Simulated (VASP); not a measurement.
Co, 2 atoms in the cell. The structure is hexagonal, space group P6_3/mmc (No. 194). Conventional cell: a = 2.507 Å, b = 2.507 Å, c = 4.070 Å, α = 90.00°, β = 90.00°, γ = 120.00°. Co (site symmetry -6m2) has 12 Co at 2.50 to 2.51 Å within 3.3 Å. 

```yaml
Program: VASP 6.6.1
Task: single point
Functional: PBEsol
Potentials_or_basis: VASP PAW PBE potentials, release 64 (Co)
Cutoff: 600 eV
k_mesh: 9 × 9 × 5
Occupations: methfessel-paxton, width 0.1 eV
Spin: collinear spin, ferromagnetic start
Starting_moments: "[1.8, 1.8] μB"
Dipole_correction: no
Further_INCAR_settings: ALGO = Normal; EDIFF = 1e-06; NBANDS = 20
```

Potentials or basis: VASP PAW PBE potentials, release 64 (Co).

Command:

```sh
$ cat potpaw_PBE.64/Co/POTCAR > POTCAR
$ mpirun -np 1 vasp_std > vasp.out
```

Hardware: 1 thread of Intel(R) Xeon(R) Processor (Emerald Rapids), on a shared host.

Task: Estimate the wall time of this run.

Result: Run time: 77 s on 1 thread of Intel(R) Xeon(R) Processor (Emerald Rapids) (shared host), peak memory 0.16 GiB. Counts: scf iterations 12, k points 36.
